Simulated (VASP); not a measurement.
# Cd2GeOsO6 (Fm-3m) in VASP: single point with PBE

Aim: the single point of Cd2GeOsO6 with PBE.

Everything below comes from runs of VASP 6.6.1. Logs are shortened: lines on timing, memory, paths and dates and some standing lists are left out, and cuts for length are marked.

## (1) The cell of the first run

The structure is cubic, space group Fm-3m (No. 225). The conventional cell has a = 7.674 Å, b = 7.674 Å, c = 7.674 Å, α = 90.00°, β = 90.00°, γ = 90.00°. Within 2.7 Å of Ge (site symmetry m-3m) lie 6 O at 2.05 Å. Cd (site symmetry -43m) has 12 O at 2.72 Å and 4 Ge at 3.32 Å and 4 Os at 3.32 Å within 3.6 Å. Within 2.4 Å of Os (site symmetry m-3m) lie 6 O at 1.79 Å. Within 2.4 Å of O (site symmetry 4mm) lie 1 Os at 1.79 Å and 1 Ge at 2.05 Å.

## (2) Single point, PBE

Input file POSCAR:

```
Cd2GeOsO6
1.0
    0.0000000000      3.8368470000      3.8368470000
    3.8368470000      0.0000000000      3.8368470000
    3.8368470000      3.8368470000      0.0000000000
Ge Cd Os O
1 2 1 6
Direct
    0.5000000000      0.5000000000      0.5000000000
    0.2500000000      0.2500000000      0.2500000000
    0.7500000000      0.7500000000      0.7500000000
    0.0000000000      0.0000000000      0.0000000000
    0.7670000000      0.2330000000      0.2330000000
    0.2330000000      0.7670000000      0.2330000000
    0.2330000000      0.7670000000      0.7670000000
    0.7670000000      0.2330000000      0.7670000000
    0.2330000000      0.2330000000      0.7670000000
    0.7670000000      0.7670000000      0.2330000000
```

Input file INCAR.step1:

```
PREC = Accurate
ENCUT = 520
EDIFF = 1E-6
ISMEAR = -1
SIGMA = 0.1
LREAL = False
LASPH = True
NELM = 80
ALGO = Normal
ISIF = 2
LWAVE = False
LCHARG = True
LMAXMIX = 4
GGA = PE
NBANDS = 52
```

Input file KPOINTS.step1:

```
Automatic mesh
0
Gamma
  8 8 8
```

Input file INCAR.step2:

```
PREC = Accurate
ENCUT = 520
EDIFF = 1E-6
ISMEAR = -5
SIGMA = 0.1
LREAL = False
LASPH = True
NELM = 80
ALGO = Normal
ISIF = 2
LWAVE = False
LCHARG = False
LMAXMIX = 4
GGA = PE
LORBIT = 11
NBANDS = 52
NEDOS = 1001
ICHARG = 11
```

Input file KPOINTS.step2:

```
Automatic mesh
0
Gamma
  12 12 12
```

Potentials or basis: VASP PAW PBE potentials, release 64 (Ge_d, Cd, Os, O).

The run is started by

```console
> cat potpaw_PBE.64/Ge_d/POTCAR potpaw_PBE.64/Cd/POTCAR potpaw_PBE.64/Os/POTCAR potpaw_PBE.64/O/POTCAR > POTCAR
> cp INCAR.step1 INCAR
> cp KPOINTS.step1 KPOINTS
> mpirun -np 1 vasp_std > vasp.out
> cp INCAR.step2 INCAR
> cp KPOINTS.step2 KPOINTS
> mpirun -np 1 vasp_std > vasp.out
```

OUTCAR:

```text
PREC = Accurate
   ENCUT = 520
   EDIFF = 1E-6
   ISMEAR = -5
   LREAL = False
   LASPH = True
   NELM = 80
   ISIF = 2
   GGA = PE
   LORBIT = 11
   ICHARG = 11

 ion  position               nearest neighbor table
   1  0.500  0.500  0.500-   5 2.05   6 2.05   7 2.05   8 2.05   9 2.05  10 2.05   2 3.32   2 3.32
                             2 3.32   3 3.32   3 3.32   3 3.32   3 3.32   2 3.32
   2  0.250  0.250  0.250-   5 2.72   8 2.72  10 2.72   6 2.72   7 2.72  10 2.72   7 2.72   8 2.72
                             9 2.72   5 2.72   6 2.72   9 2.72   4 3.32   4 3.32   4 3.32   1 3.32
   3  0.750  0.750  0.750-   7 2.72   8 2.72  10 2.72   5 2.72   6 2.72  10 2.72   5 2.72   8 2.72
                             9 2.72   6 2.72   7 2.72   9 2.72   1 3.32   1 3.32   4 3.32   1 3.32
   4  0.000  0.000  0.000-   5 1.79   6 1.79   7 1.79   8 1.79   9 1.79  10 1.79   3 3.32   3 3.32
                             3 3.32   2 3.32   2 3.32   2 3.32   3 3.32   2 3.32
   5  0.767  0.233  0.233-   4 1.79   1 2.05   3 2.72   2 2.72   3 2.72   2 2.72
   6  0.233  0.767  0.233-   4 1.79   1 2.05   3 2.72   2 2.72   3 2.72   2 2.72
   7  0.233  0.767  0.767-   4 1.79   1 2.05   3 2.72   3 2.72   2 2.72   2 2.72
   8  0.767  0.233  0.767-   4 1.79   1 2.05   3 2.72   3 2.72   2 2.72   2 2.72
   9  0.233  0.233  0.767-   4 1.79   1 2.05   3 2.72   2 2.72   3 2.72   2 2.72
  10  0.767  0.767  0.233-   4 1.79   1 2.05   3 2.72   3 2.72   2 2.72   2 2.72

  LATTYP: Found a face centered cubic cell.
 ALAT       =     7.6736940000

  Lattice vectors:

 A1 = (   0.0000000000,   3.8368470000,   3.8368470000)
 A2 = (   3.8368470000,   0.0000000000,   3.8368470000)
 A3 = (   3.8368470000,   3.8368470000,   0.0000000000)

Analysis of symmetry for initial positions (statically):
=====================================================================
 Subroutine PRICEL returns:
 Original cell was already a primitive cell.

 Routine SETGRP: Setting up the symmetry group for a
 face centered cubic supercell.

 Subroutine GETGRP returns: Found 48 space group operations
 (whereof 48 operations were pure point group operations)
 out of a pool of 48 trial point group operations.

The static configuration has the point symmetry O_h .

Analysis of symmetry for dynamics (positions and initial velocities):
=====================================================================
 Subroutine PRICEL returns:
 Original cell was already a primitive cell.

[... 147 lines left out ...]
  Fermi-wavevector in a.u.,A,eV,Ry     =   1.471279  2.780314 29.452004  2.164661
  Thomas-Fermi vector in A             =   2.586434
   LORBIT       =     11    0 simple, 1 ext, 2 COOP (PROOUT), +10 PAW based schemes
   GGA     = PE    functional components
   LHFCALC =     F    Hartree Fock is set to
   AEXX    =    0.0000 exact exchange contribution
   IVDW    =     0    specifies the selected vdW correction
   LEPSILON=     F    determine dielectric tensor
   LRPA    =     F    only Hartree local field effects (RPA)
 non-spin polarized calculation
 Fermi weights with tetrahedron method with Bloechl corrections
  energy-cutoff  :      520.00
  volume of cell :      112.97
 maximum number of plane-waves:      3071

 number of electron      82.0000006 magnetization

 Free energy of the ion-electron system (eV)
  ---------------------------------------------------
  ext. energy  EPLUGINS =         0.00000000
  ---------------------------------------------------
  free energy    TOTEN  =       -52.04879319 eV

  energy without entropy =      -52.04879319  energy(sigma->0) =      -52.04879319

 E-fermi :   5.6825     XC(G=0): -11.9053

 val. band max:        5.6797787827   @ k =   0.4167   0.1667   0.0000
 cond. band min:       5.6185957708   @ k =  -0.2500   0.5000   0.2500
 fundamental gap:     -0.0611830119
 Fermi energy:         5.6824706017

 k-point     1 :       0.0000    0.0000    0.0000
  band No.  band energies     occupation
      1     -20.2442      2.00000
      2     -20.2442      2.00000
      3     -20.1484      2.00000
      4     -20.1484      2.00000
      5     -20.1484      2.00000
      6     -15.8158      2.00000
[... 1309 lines left out ...]
     51      12.4525      0.00000
     52      13.0174      0.00000

 [... further k-points ...]

------------------------ aborting loop because EDIFF is reached ----------------------------------------

  FORCE on cell =-STRESS in cart. coord.  units (eV):
  Direction    XX          YY          ZZ          XY          YZ          ZX
  --------------------------------------------------------------------------------------
  -------------------------------------------------------------------------------------
  Total       23.2129020     23.2129020     23.2129020      0.0000000      0.0000000      0.0000000
  in kB      329.2202806    329.2202806    329.2202806      0.0000000      0.0000000      0.0000000
  external PRESSURE =     329.2202806 kB  Pullay stress =       0.0000000 kB

 VOLUME and BASIS-vectors are now :
 -----------------------------------------------------------------------------
  energy-cutoff  :      520.00
  volume of cell :      112.97
      direct lattice vectors                 reciprocal lattice vectors
     0.000000000  3.836847000  3.836847000    -0.130315334  0.130315334  0.130315334
     3.836847000  0.000000000  3.836847000     0.130315334 -0.130315334  0.130315334
     3.836847000  3.836847000  0.000000000     0.130315334  0.130315334 -0.130315334

 POSITION                                       TOTAL-FORCE (eV/Angst)
 -----------------------------------------------------------------------------------
      3.83685      3.83685      3.83685        -0.000000      0.000000      0.000000
      1.91842      1.91842      1.91842        -0.000000      0.000000      0.000000
      5.75527      5.75527      5.75527        -0.000000      0.000000     -0.000000
      0.00000      0.00000      0.00000        -0.000000      0.000000     -0.000000
      1.78797      3.83685      3.83685         5.880277      0.000000      0.000000
      3.83685      1.78797      3.83685        -0.000000      5.880277      0.000000
      5.88572      3.83685      3.83685        -5.880277      0.000000      0.000000
      3.83685      5.88572      3.83685        -0.000000     -5.880277      0.000000
      3.83685      3.83685      1.78797        -0.000000      0.000000      5.880277
      3.83685      3.83685      5.88572        -0.000000      0.000000     -5.880277
 -----------------------------------------------------------------------------------
    total drift:                               -0.000000     -0.000000      0.000000

  FREE ENERGIE OF THE ION-ELECTRON SYSTEM (eV)
  ---------------------------------------------------
  free  energy   TOTEN  =       -52.0487931895 eV

  energy  without entropy=      -52.0487931895  energy(sigma->0) =      -52.04879319

 total charge

# of ion       s       p       d       tot
------------------------------------------
    1        1.108   0.784  10.228  12.119
    2        0.432   0.130   9.609  10.170
    3        0.432   0.130   9.609  10.170
    4        0.822   1.453   6.357   8.633
    5        1.585   3.475   0.000   5.060
    6        1.585   3.475   0.000   5.060
    7        1.585   3.475   0.000   5.060
    8        1.585   3.475   0.000   5.060
    9        1.585   3.475   0.000   5.060
   10        1.585   3.475   0.000   5.060
--------------------------------------------------
tot         12.304  23.344  35.802  71.450
```

OSZICAR.step1:

```text
N       E                     dE             d eps       ncg     rms          rms(c)
DAV:   1     0.930918104511E+03    0.93092E+03   -0.41959E+04  3956   0.276E+03
DAV:   2     0.788593829105E+02   -0.85206E+03   -0.79820E+03  3248   0.794E+02
DAV:   3    -0.574364527980E+02   -0.13630E+03   -0.13175E+03  3404   0.205E+02
DAV:   4    -0.658744665486E+02   -0.84380E+01   -0.83458E+01  3620   0.571E+01
DAV:   5    -0.660776740048E+02   -0.20321E+00   -0.20286E+00  3636   0.877E+00    0.883E+01
DAV:   6    -0.566503797843E+02    0.94273E+01   -0.10125E+02  4424   0.614E+01    0.373E+01
DAV:   7    -0.528506944367E+02    0.37997E+01   -0.29702E+01  5136   0.435E+01    0.255E+01
DAV:   8    -0.521614921395E+02    0.68920E+00   -0.60250E+00  4212   0.135E+01    0.972E+00
DAV:   9    -0.521367980364E+02    0.24694E-01   -0.39639E-01  3464   0.496E+00    0.640E+00
DAV:  10    -0.521302351007E+02    0.65629E-02   -0.90831E-02  4476   0.184E+00    0.276E+00
DAV:  11    -0.521251266957E+02    0.51084E-02   -0.16565E-02  4256   0.126E+00    0.129E+00
DAV:  12    -0.521250950747E+02    0.31621E-04   -0.17550E-03  3576   0.298E-01    0.778E-01
DAV:  13    -0.521250350439E+02    0.60031E-04   -0.24072E-04  4148   0.215E-01    0.166E-01
DAV:  14    -0.521250326858E+02    0.23581E-05   -0.78487E-05  4020   0.591E-02    0.840E-02
DAV:  15    -0.521250296505E+02    0.30353E-05   -0.82696E-06  3672   0.256E-02    0.688E-02
DAV:  16    -0.521250286600E+02    0.99054E-06   -0.12566E-06  2300   0.158E-02
   1 F= -.52125029E+02 E0= -.52053206E+02  d E =-.143646E+00
```

Run time: 7 min. Hardware: 1 thread of Intel Xeon 8481C, shared host; peak memory 0.51 GiB.

What came out:

```
Valence electrons inside the program's atomic spheres : Ge 12.12; Cd 10.17; Os 8.63; O 5.06
```

Levels at points of the mesh, in eV from the Fermi level:
```tsv
k point	band 38	band 39	band 40	band 41	band 42	band 43	band 44	band 45
(0.00, 0.00, 0.00)	-2.54	-2.54	-1.62	-0.54	-0.54	-0.54	-0.38	-0.10
(0.50, 0.00, 0.00)	-3.18	-2.95	-1.28	0.28	0.28	1.20	1.57	2.03
(0.50, 0.50, 0.00)	-3.45	-2.46	-1.50	-1.17	1.03	1.03	1.83	2.58
```

Caveat: spin-orbit coupling is left out, which moves the levels of the heavy elements.
